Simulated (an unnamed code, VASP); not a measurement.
## Sr: VASP beside the unnamed code

The input INCAR:

```
SYSTEM = Sr
PREC = Accurate ; ENCUT = 520
EDIFF = 1E-6 ; ISMEAR = -1
SIGMA = 0.1 ; LREAL = .False.
LASPH = .True. ; NELM = 100
ALGO = Normal ; ISIF = 2
LWAVE = .False. ; LCHARG = .False.
GGA = PE ; NBANDS = 17
```

The input KPOINTS:

```
Automatic mesh
0
Gamma
  10 10 5
  0 0 0
```

File POSCAR:

```
Sr
1.0
    4.4359946666      0.0000000000      0.0000000000
   -2.2179973333      3.8416840724      0.0000000000
    0.0000000000      0.0000000000      7.2689602895
Sr
2
Direct
    0.3333333333      0.6666666667      0.2500000000
    0.6666666667      0.3333333333      0.7500000000
```

Input for the unnamed code:

```yaml
crystal:
  lattice:
    - [4.4359946666, 0.0, 0.0]
    - [-2.2179973333, 3.8416840724, 0.0]
    - [0.0, 0.0, 7.2689602895]
  atoms:
    - { symbol: Sr, position: [0.3333333333, 0.6666666667, 0.25] }
    - { symbol: Sr, position: [0.6666666667, 0.3333333333, 0.75] }
hamiltonian:
  xc: pbe
  pseudopotentials:
    kind: paw
    paw:
      Sr: "pseudopotentials/Sr.paw"
basis:
  ecutwfc: 420
  fft_grid_basis: typed
kpoints:
  mp_grid: { grid: [10, 10, 5], shift: [0, 0, 0] }
magnetization:
  spin_polarized: false
scf:
  occupations: { method: fermi_dirac, width: 0.1 }
  lower_state_search: "off"
output:
  stress: true
```

Alike in both runs: task single point; functional PBE; k mesh 10 × 10 × 5; occupations fermi-dirac, width 0.1 eV; no spin polarisation.

```csv
,VASP,unnamed code
version,VASP 6.6.1,unnamed code
potentials or method,"VASP PAW PBE potentials, release 64 (Sr_sv)","plane waves (420 eV) with PAW, scalar-relativistic"
plane-wave cutoff (eV),520,420
valence electrons in the cell,20,20
```

```tsv
	VASP	unnamed code	unnamed code less VASP
pressure (GPa)	-1.1	-1.1	0.00
```

Cost of the runs:

|  | VASP | unnamed code |
| --- | --- | --- |
| wall time | not given | 8.5 s |
| run on | 1 core | 1 thread |
| processor | AMD EPYC 9R45 (Zen 5) | Intel Xeon Platinum 8259CL (Skylake/Cascade Lake) |
| launch command | `mpirun -np 1 vasp_std > vasp.out` | `dft run input.yaml --threads 1 --pin off --max-ram 3584MiB --backend cpu --events-out ev --progress --plain --runs-dir out` |

Each run was timed once on a shared host, so it is rough. A run may also have computed things that aren't shown. The unnamed code was a development build.
